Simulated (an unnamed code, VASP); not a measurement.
W: VASP beside the unnamed code

Contents of INCAR:

```
PREC = Accurate ; ENCUT = 520
EDIFF = 1E-6 ; ISMEAR = -1
SIGMA = 0.08 ; LREAL = F
LASPH = T ; NELM = 100
ALGO = Normal ; ISIF = 2
LWAVE = F ; LCHARG = F
LDIPOL = T ; IDIPOL = 3
DIPOL = 0.5 0.5 0.500 ; GGA = PE
NBANDS = 43
```

File KPOINTS:

```
Automatic mesh
0
Gamma
  9 9 1
```

Contents of POSCAR:

```
W
1.0
    4.5020337152      0.0000000000      0.0000000000
   -2.2510168576      3.8988755660      0.0000000000
    0.0000000000      0.0000000000     19.6759000000
W
5
Direct
    0.8333333330      0.1666666670      0.4065888947
    0.1666666670      0.8333333330      0.4532944472
    0.5000000000      0.5000000000      0.5000000000
    0.8333333330      0.1666666670      0.5467055528
    0.1666666670      0.8333333330      0.5934111053
```

Input for the unnamed code:

```yaml
crystal:
  lattice:
    - [4.5020337152, 0.0, 0.0]
    - [-2.2510168576, 3.898875566, 0.0]
    - [0.0, 0.0, 19.6759]
  atoms:
    - { symbol: W, position: [0.833333333, 0.166666667, 0.4065888947] }
    - { symbol: W, position: [0.166666667, 0.833333333, 0.4532944472] }
    - { symbol: W, position: [0.5, 0.5, 0.5] }
    - { symbol: W, position: [0.833333333, 0.166666667, 0.5467055528] }
    - { symbol: W, position: [0.166666667, 0.833333333, 0.5934111053] }
kpoints:
  mp_grid: { grid: [9, 9, 1] }
scf:
  occupations: { method: fermi_dirac, width: 0.08 }
hamiltonian:
  xc: pbe
  pseudopotentials: { kind: paw }
output:
  forces: true
  stress: true
  eigenvalues: true
  populations: true
efield:
  axis: 3
  amplitude: 0
  dipole_correction: true
```

Alike in both runs: task single point; functional PBE; k mesh 9 × 9 × 1; occupations fermi-dirac, width 0.08 eV; no spin polarisation.

```csv
,VASP,unnamed code
version,VASP 6.6.1,unnamed code
potentials or method,"VASP PAW PBE potentials, release 64 (W_sv)","PAW with the unnamed code's default frozen-core files, scalar-relativistic"
plane-wave cutoff (eV),520,420
valence electrons in the cell,70,70
```

```csv
,VASP,unnamed code,unnamed code less VASP
rms of the force components (eV/Å),1.198,1.207,+0.0086
```

Atom by atom the forces differ by 0.009 eV/Å (rms over components).

Neither program's run includes spin-orbit coupling.

How long it took:

|  | VASP | unnamed code |
| --- | --- | --- |
| wall time | not given | 3.7 s |
| run on | 1 core | 2 threads |
| processor | Intel Xeon 6975P-C (Granite Rapids) | AMD EPYC 9R45 (Zen 5) |
| launch command | `mpirun -np 1 vasp_std > vasp.out` | `dft run input.yaml --threads 2 --pin off --max-ram 4096MiB --backend cpu --events-out ev --progress --plain --runs-dir out` |

Each run was timed once on a shared host, so it is rough. A run may also have computed things that aren't shown. The unnamed code was a development build.
